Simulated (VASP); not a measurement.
# FeO (Fm-3m) in VASP: notebook

FeO is run at these levels: PBEsol; tasks: single point.

Everything below comes from runs of VASP 6.6.1. Logs are shortened: lines on timing, memory, paths and dates and some standing lists are left out, and cuts for length are marked.

## 1. The cell of the first run

Symmetry: Fm-3m, No. 225, cubic system. Conventional cell: a = 4.311 Å, b = 4.311 Å, c = 4.311 Å, α = 90.00°, β = 90.00°, γ = 90.00°. Within 2.9 Å of Fe (site symmetry m-3m) lie 6 O at 2.16 Å. Within 2.9 Å of O (site symmetry m-3m) lie 6 Fe at 2.16 Å.

## 2. Single point, PBEsol, collinear spin, ferromagnetic start

Input file INCAR:

```
SYSTEM = FeO
ALGO     = Normal         ! electronic algorithm
EDIFF    = 1E-6           ! SCF threshold, eV
ENCUT    = 600            ! plane-wave cutoff, eV
GGA      = PS             ! functional
GGA_COMPAT= .FALSE.      
ISIF     = 2              ! what is computed and relaxed
ISMEAR   = -1             ! smearing method
ISPIN    = 2              ! spin polarisation
LASPH    = .TRUE.         ! aspherical terms in the spheres
LCHARG   = .TRUE.         ! write CHGCAR
LELF     = .TRUE.         ! ELF
LMAXMIX  = 4              ! l up to which the mixer works
LORBIT   = 11             ! projections on sites
LREAL    = .FALSE.        ! projectors in reciprocal space
LVHAR    = .TRUE.       
LWAVE    = .FALSE.        ! write WAVECAR
MAGMOM   = 3.5 0          ! initial moments
NBANDS   = 18             ! bands
NELM     = 200            ! most SCF steps
PREC     = Accurate       ! precision mode
SIGMA    = 0.1            ! smearing width, eV
```

Input file KPOINTS:

```
k-points
0
G
  12 12 12
  0 0 0
```

Input file POSCAR:

```
FeO
1.0
    3.0481960000      0.0000000000      0.0000000000
    1.5240980000      2.6398151717      0.0000000000
    1.5240980000      0.8799383906      2.4888416120
Fe O
1 1
Direct
    0.0000000000      0.0000000000      0.0000000000
    0.5000000000      0.5000000000      0.5000000000
```

Potentials or basis: VASP PAW PBE potentials, release 64 (Fe, O).

Command:

```bash
> cat potpaw_PBE.64/Fe/POTCAR potpaw_PBE.64/O/POTCAR > POTCAR
> mpirun -np 1 vasp_std > vasp.out
```

OUTCAR:

```text
SYSTEM = FeO
   EDIFF = 1E-6
   ENCUT = 600
   GGA = PS
   ISIF = 2
   ISMEAR = -1
   ISPIN = 2
   LASPH = .TRUE.
   LORBIT = 11
   LREAL = .FALSE.
   NELM = 200
   PREC = Accurate

 ion  position               nearest neighbor table
   1  0.000  0.000  0.000-   2 2.16   2 2.16   2 2.16   2 2.16   2 2.16   2 2.16
   2  0.500  0.500  0.500-   1 2.16   1 2.16   1 2.16   1 2.16   1 2.16   1 2.16

  LATTYP: Found a face centered cubic cell.
 ALAT       =     4.3108001240

  Lattice vectors:

 A1 = (   3.0481960000,   0.0000000000,   0.0000000000)
 A2 = (   1.5240980000,   2.6398151717,   0.0000000000)
 A3 = (   1.5240980000,   0.8799383906,   2.4888416120)

Analysis of symmetry for initial positions (statically):
=====================================================================
 Subroutine PRICEL returns:
 Original cell was already a primitive cell.

 Routine SETGRP: Setting up the symmetry group for a
 face centered cubic supercell.

 Subroutine GETGRP returns: Found 48 space group operations
 (whereof 48 operations were pure point group operations)
 out of a pool of 48 trial point group operations.

The static configuration has the point symmetry O_h .

Analysis of symmetry for dynamics (positions and initial velocities):
=====================================================================
 Subroutine PRICEL returns:
 Original cell was already a primitive cell.

 Routine SETGRP: Setting up the symmetry group for a
 face centered cubic supercell.

 Subroutine GETGRP returns: Found 48 space group operations
 (whereof 48 operations were pure point group operations)
 out of a pool of 48 trial point group operations.

The dynamic configuration has the point symmetry O_h .

Analysis of structural, dynamic, and magnetic symmetry:
=====================================================================
 Subroutine PRICEL returns:
 Original cell was already a primitive cell.

 Routine SETGRP: Setting up the symmetry group for a
 face centered cubic supercell.

 Subroutine GETGRP returns: Found 48 space group operations
 (whereof 48 operations were pure point group operations)
 out of a pool of 48 trial point group operations.

The overall configuration has the point symmetry O_h .

 Subroutine INISYM returns: Found 48 space group operations
 (whereof 48 operations are pure point group operations),
 and found     1 'primitive' translations

----------------------------------------------------------------------------------------

                                     Primitive cell
[... 113 lines left out ...]
  Fermi-wavevector in a.u.,A,eV,Ry     =   1.452935  2.745650 28.722186  2.111021
  Thomas-Fermi vector in A             =   2.570260
   LORBIT       =     11    0 simple, 1 ext, 2 COOP (PROOUT), +10 PAW based schemes
   GGA     = PS    functional components
   LHFCALC =     F    Hartree Fock is set to
   AEXX    =    0.0000 exact exchange contribution
   IVDW    =     0    specifies the selected vdW correction
   LEPSILON=     F    determine dielectric tensor
   LRPA    =     F    only Hartree local field effects (RPA)
 spin polarized calculation
  energy-cutoff  :      600.00
  volume of cell :       20.03
 maximum number of plane-waves:       692
   NGX = 13   NGY = 13   NGZ = 13

 number of electron      13.9999999 magnetization       3.9961830

 Free energy of the ion-electron system (eV)
  ---------------------------------------------------
  ext. energy  EPLUGINS =         0.00000000
  ---------------------------------------------------
  free energy    TOTEN  =       -15.86336608 eV

  energy without entropy =      -15.81608676  energy(sigma->0) =      -15.83972642

 E-fermi :   6.0538     XC(G=0): -12.4107

 val. band max:        6.0409715124   @ k =   0.4167   0.0833   0.0000
 cond. band min:       6.0566226766   @ k =   0.0000   0.0000   0.0000
 fundamental gap:      0.0156511642
 Fermi energy:         6.0537663734

 spin component 1

 k-point     1 :       0.0000    0.0000    0.0000
  band No.  band energies     occupation
      1     -14.6265      1.00000
      2       2.2007      1.00000
      3       2.2007      1.00000
      4       2.2007      1.00000
      5       2.2283      1.00000
      6       2.2283      1.00000
[... 493 lines left out ...]
     17      32.1959      0.00000
     18      33.5040      0.00000

 [... further k-points ...]

 spin component 2

 k-point     1 :       0.0000    0.0000    0.0000
  band No.  band energies     occupation
      1     -14.0683      1.00000
      2       2.8202      1.00000
      3       2.8202      1.00000
      4       2.8202      1.00000
      5       5.3329      0.99926
      6       5.3329      0.99926
[... 493 lines left out ...]
     17      32.7232      0.00000
     18      34.2656      0.00000

 [... further k-points ...]

------------------------ aborting loop because EDIFF is reached ----------------------------------------

  FORCE on cell =-STRESS in cart. coord.  units (eV):
  Direction    XX          YY          ZZ          XY          YZ          ZX
  --------------------------------------------------------------------------------------
  -------------------------------------------------------------------------------------
  Total       -1.0408936     -1.0408936     -1.0408936      0.0000000     -0.0000000     -0.0000000
  in kB      -83.2728134    -83.2728134    -83.2728134      0.0000000     -0.0000000     -0.0000000
  external PRESSURE =     -83.2728134 kB  Pullay stress =       0.0000000 kB

 VOLUME and BASIS-vectors are now :
 -----------------------------------------------------------------------------
  energy-cutoff  :      600.00
  volume of cell :       20.03
      direct lattice vectors                 reciprocal lattice vectors
     3.048196000  0.000000000  0.000000000     0.328062894 -0.189407200 -0.133931115
     1.524098000  2.639815172  0.000000000     0.000000000  0.378814400 -0.133931115
     1.524098000  0.879938391  2.488841612     0.000000000  0.000000000  0.401793346

 POSITION                                       TOTAL-FORCE (eV/Angst)
 -----------------------------------------------------------------------------------
      0.00000      0.00000      0.00000         0.000000      0.000000      0.000000
      3.04820      1.75988      1.24442        -0.000000     -0.000000      0.000000
 -----------------------------------------------------------------------------------
    total drift:                               -0.000000      0.000000     -0.000000

  FREE ENERGIE OF THE ION-ELECTRON SYSTEM (eV)
  ---------------------------------------------------
  free  energy   TOTEN  =       -15.8633660833 eV

  energy  without entropy=      -15.8160867639  energy(sigma->0) =      -15.83972642

 total charge

# of ion       s       p       d       tot
------------------------------------------
    1        0.292   0.364   6.087   6.743
    2        1.548   3.416   0.000   4.963
--------------------------------------------------
tot          1.840   3.780   6.087  11.707

 magnetization (x)

# of ion       s       p       d       tot
------------------------------------------
    1        0.026   0.021   3.559   3.607
    2        0.030   0.272   0.000   0.302
--------------------------------------------------
tot          0.057   0.293   3.559   3.909
```

Run time: 62 s. Hardware: 1 thread of Intel Xeon 8481C, shared host; peak memory 0.18 GiB.

Results:

* Free energy: -15.8634 eV
* Pressure: -8.3 GPa
* Band gap on the k mesh: zero (filled and empty bands overlap)
* Net moment: 4.00 μB per cell
* Site moments: Fe +3.61; O +0.30 μB
* Valence electrons inside the program's atomic spheres: Fe 6.74; O 4.96

Caveat: the cell stands under tension; the PAW data sets were made with another functional, which shifts forces and pressure a little; a cell with one magnetic atom can't hold antiferromagnetic order, which such compounds often take; semilocal functionals often make such compounds metallic where correlation or magnetic order opens a gap, which also shifts bond lengths. With open d or f shells a metallic result of PBEsol can be an artefact of self-interaction; +U or a hybrid may open a gap.

## 3. Single point, PBEsol, collinear spin, ferromagnetic start

Input file INCAR:

```
PREC = Accurate
ENCUT = 600
EDIFF = 1E-6
ISMEAR = -1
SIGMA = 0.1
LREAL = False
LASPH = True
NELM = 200
ALGO = Normal
ISIF = 2
LWAVE = False
LCHARG = False
ISPIN = 2
MAGMOM = 3.5 0
LORBIT = 11
LMAXMIX = 4
GGA = PS
NBANDS = 18
GGA_COMPAT = False
```

Input file KPOINTS:

```
Automatic mesh
0
Gamma
  12 12 12
```

POSCAR is that of step 2.

Potentials or basis: VASP PAW PBE potentials, release 64 (Fe, O).

Command:

```bash
> cat potpaw_PBE.64/Fe/POTCAR potpaw_PBE.64/O/POTCAR > POTCAR
> mpirun -np 1 vasp_std > vasp.out
```

Run time: 68 s. Hardware: 1 thread of Intel Xeon 8481C, shared host; peak memory 0.19 GiB.

The run converged. Its results:

```
Free energy                                           : -15.8634 eV
Pressure                                              : -8.3 GPa
Band gap on the k mesh                                : zero (filled and empty bands overlap)
Net moment                                            : 4.00 μB per cell
Site moments                                          : Fe +3.61; O +0.30 μB
Valence electrons inside the program's atomic spheres : Fe 6.74; O 4.96
```

Levels at points of the mesh, in eV from the Fermi level:
Spin up:
```
           k point  band 5  band 6  band 7  band 8  band 9  band 10  band 11  band 12  band 13  band 14
(0.00, 0.00, 0.00)   -3.83   -3.83   -3.83   -3.64   -3.64     0.00    15.24    16.88    16.88    16.88
(0.50, 0.00, 0.00)   -3.03   -3.03   -2.47   -0.30   -0.30     3.93     8.39    12.40    12.40    19.31
(0.50, 0.50, 0.00)   -4.79   -3.24   -2.75   -2.75   -2.74     5.17     8.62    10.62    14.58    14.58
```
Spin down:
```
           k point  band 1  band 2  band 3  band 4  band 5  band 6  band 7  band 8  band 9  band 10
(0.00, 0.00, 0.00)  -20.12   -3.23   -3.23   -3.23   -0.72   -0.72   -0.72    0.14    0.14     0.82
(0.50, 0.00, 0.00)  -18.91   -8.04   -5.16   -5.16    0.42    0.42    0.63    2.76    2.76     4.46
(0.50, 0.50, 0.00)  -18.90   -6.91   -4.42   -4.42   -2.13    0.68    0.78    0.78    1.10     6.50
```

Caveat: the cell stands under tension; the PAW data sets were made with another functional, which shifts forces and pressure a little; a cell with one magnetic atom can't hold antiferromagnetic order, which such compounds often take; semilocal functionals often make such compounds metallic where correlation or magnetic order opens a gap, which also shifts bond lengths.
